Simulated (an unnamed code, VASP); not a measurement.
**CaZr2N3: VASP beside the unnamed code**

```xyz
6
Lattice="5.7742 0.0000 0.0000 -2.8871 5.0006 0.0000 0.0000 0.0000 2.9778" Properties=species:S:1:pos:R:3 pbc="T T T"
Ca    0.0000    0.0000    0.0000
Zr    0.0000    3.3337    0.0000
Zr    2.8871    1.6669    0.0000
N     2.8871    0.0000    1.4889
N     1.4435    2.5003    1.4889
N    -1.4435    2.5003    1.4889
```

Change from the starting cell: species swapped into the SmAl3Pd2 type (P6/mmm, No. 191).

Alike in both runs: functional PBE; k mesh 6 × 6 × 4; occupations gaussian, width 0.1 eV; no spin polarisation.

The unnamed code relaxed the structure, and its values are those at the end. VASP's run is a single point on that final structure, the one shown.

```csv
,VASP,unnamed code
version,VASP 6.6.1,unnamed code
potentials or method,"VASP PAW PBE potentials, release 64 (Ca_sv, Zr_sv, N)","scalar-relativistic, plane waves, PAW"
plane-wave cutoff (eV),520,420
valence electrons in the cell,49,49
```

VASP gave:

| Quantity | Value |
| --- | --- |
| gap on the k mesh at the Fermi level (eV) | none |
| pressure (GPa) | 0.2 |

Problem. Which values does the unnamed code return?

Solution. gap on the k mesh at the Fermi level (eV): none; pressure (GPa): 0.0.

A gap of «none» marks a metal or a gap that the smearing closes.

The k mesh is coarse, so the values compare programs but aren't converged.

Run times:

|  | VASP | unnamed code |
| --- | --- | --- |
| wall time | not given | 39 s |
| run on | 1 core | 1 thread |
| processor | Intel Xeon 8259CL | AMD EPYC 7R43 (Zen 3) |
| launch command | `mpirun -np 1 vasp_std > vasp.out` | `dft run input.yaml --threads 1 --pin off --max-ram 2560MiB --backend cpu --events-out ev --progress --plain --runs-dir out` |

Each time is that of a single run on a shared host, so it is rough. The unnamed code's time covers its whole relaxation, of 11 steps. The unnamed code was a development build.
